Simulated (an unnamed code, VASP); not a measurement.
# One calculation of Si5Ru, two programs

```xyz
6
Lattice="4.7112 0.0000 0.0000 -2.3556 4.0801 0.0000 0.0000 0.0000 4.7297" Properties=species:S:1:pos:R:3 pbc="T T T"
Si    0.0000    2.7200    0.0000
Si    2.3556    1.3600    0.0000
Si    2.3556    0.0000    2.3648
Si    1.1778    2.0400    2.3648
Si   -1.1778    2.0400    2.3648
Ru    0.0000    0.0000    0.0000
```

Change from the starting cell: species swapped into the LaPt5 type (P6/mmm, No. 191).

Alike in both runs: functional PBE; k mesh 12 × 12 × 10; occupations gaussian, width 0.1 eV; no spin polarisation.

The unnamed code relaxed the structure, and its values are those at the end. VASP's run is a single point on that final structure, the one shown.

|  | VASP | unnamed code |
| --- | --- | --- |
| version | VASP 6.6.1 | unnamed code |
| potentials or method | VASP PAW PBE potentials, release 64 (Si, Ru_pv) | scalar-relativistic, plane waves, PAW |
| plane-wave cutoff (eV) | 520 | 420 |
| valence electrons in the cell | 34 | 36 |

|  | VASP | unnamed code | unnamed code less VASP |
| --- | --- | --- | --- |
| gap on the k mesh at the Fermi level (eV) | none | none | - |
| pressure (GPa) | -0.1 | 0.0 | +0.08 |

A gap of «none» marks a metal or a gap that the smearing closes. VASP's potentials hold 34 valence electrons a cell and the unnamed code's 36, so a difference there can come from the potentials and not from the codes.

Cost of the runs:

|  | unnamed code | VASP |
| --- | --- | --- |
| wall time | 56 s | not given |
| run on | 1 thread | 1 core |
| processor | AMD EPYC 9R45 (Zen 5) | AMD EPYC 9R45 (Zen 5) |
| launch command | `dft run input.yaml --threads 1 --pin off --max-ram 2560MiB --backend cpu --events-out ev --progress --plain --runs-dir out` | `mpirun -np 1 vasp_std > vasp.out` |

Each run was timed once on a host shared with other jobs, which can slow it. The unnamed code's time covers its whole relaxation, of 11 steps. The unnamed code was a development build. These times show the scale of the cost.
